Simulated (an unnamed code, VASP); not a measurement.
**Two plane-wave programs on Zr3CdC**

```
Zr Cd C
1.0
     4.57017    0.00000    0.00000
     0.00000    4.57017    0.00000
     0.00000    0.00000    4.57017
Zr Cd C
3 1 1
Direct
  0.00000 0.50000 0.50000
  0.50000 0.00000 0.50000
  0.50000 0.50000 0.00000
  0.00000 0.00000 0.00000
  0.50000 0.50000 0.50000
```

Alike in both runs: functional PBE; k mesh 4 × 4 × 4; occupations gaussian, width 0.1 eV; no spin polarisation.

The unnamed code relaxed the structure, and its values are those at the end. VASP's run is a single point on that final structure, the one shown.

```csv
,VASP,unnamed code
version,VASP 6.6.1,unnamed code
potentials or method,"VASP PAW PBE potentials, release 64 (Zr_sv, Cd, C)","scalar-relativistic, plane waves, PAW"
plane-wave cutoff (eV),520,420
valence electrons in the cell,52,60
```

```csv
,VASP,unnamed code,unnamed code less VASP
gap on the k mesh at the Fermi level (eV),none,none,-
pressure (GPa),0.3,0.1,-0.16
```

A gap of «none» marks a metal or a gap that the smearing closes. VASP's potentials hold 52 valence electrons a cell and the unnamed code's 60, so a difference there can come from the potentials and not from the codes.

Cost of the runs:

|  | unnamed code | VASP |
| --- | --- | --- |
| wall time | 4 s | not given |
| run on | 1 thread | 1 core |
| processor | AMD EPYC 9R45 (Zen 5) | Intel Xeon 6975P-C (Granite Rapids) |
| launch command | `dft run input.yaml --threads 1 --pin off --max-ram 2048MiB --backend cpu --events-out ev --progress --plain --runs-dir out` | `mpirun -np 1 vasp_std > vasp.out` |

Each run was timed once on a shared host, so it is rough. The unnamed code's time covers its whole relaxation, of 5 steps. The unnamed code was a development build. These times show the scale of the cost.
